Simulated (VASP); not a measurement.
Write the native input for VASP 6.6.1 that does the following.

* Task: relaxation of shape and atoms at fixed volume
* Functional: PBE
* Potentials or basis: VASP PAW PBE potentials, release 64 (Mo_sv, S)
* Cutoff: 600 eV
* k mesh: 12 × 12 × 6
* Occupations: gaussian, width 0.05 eV
* Spin: collinear spin
* Starting moments: [0.05, 0.0, 0.0] μB
* Dipole correction: no
* Further INCAR settings: ALGO = Fast; EDIFF = 1e-06; IBRION = 2; EDIFFG = -0.01; NSW = 60; ISIF = 4

The structure of MoS2 lies in POSCAR:

```
MoS2
1.0
    3.1719782971      0.0000000000      0.0000000000
   -1.5859891485      2.7470137855      0.0000000000
    0.0000000000      0.0000000000      6.7262049084
Mo S
1 2
Direct
    0.0000000000      0.0000000000      0.0000000000
    0.3333333333      0.6666666667      0.2338421089
    0.6666666667      0.3333333333      0.7661578911
```

One way to write it, as run:

INCAR

```
PREC = Accurate ; ENCUT = 600
EDIFF = 1E-6 ; ISMEAR = 0
SIGMA = 0.05 ; LREAL = False
LASPH = True ; NELM = 150
ALGO = Fast ; ISIF = 4
LWAVE = False ; LCHARG = False
ISPIN = 2 ; MAGMOM = 0.05 0 0
LORBIT = 11 ; LMAXMIX = 4
GGA = PE ; IBRION = 2
NSW = 60 ; EDIFFG = -0.01
```

KPOINTS

```
Automatic mesh
0
Gamma
  12 12 6
```

Potentials or basis: VASP PAW PBE potentials, release 64 (Mo_sv, S).

Command:

```console
$ cat potpaw_PBE.64/Mo_sv/POTCAR potpaw_PBE.64/S/POTCAR > POTCAR
$ mpirun -np 1 vasp_std > vasp.out
```

It gave:

| Item | Value |
| --- | --- |
| Energy gained by relaxing | 2.9 meV/atom |
| Ionic steps | 9 |
| Pressure after relaxing | 0.1 GPa |
| Band gap on the k mesh | zero (filled and empty bands overlap) |
| Net moment | 0.00 μB per cell |
| Valence electrons inside the program's atomic spheres | Mo 12.38; S 3.68 |

Caveat: this functional lacks dispersion, which binds layers or chains, so the pressure and a relaxed spacing across them are unreliable.

Run time: 21 min on 1 thread of Oxide Virtual Turin-like Processor, on a shared host, peak memory 0.34 GiB.
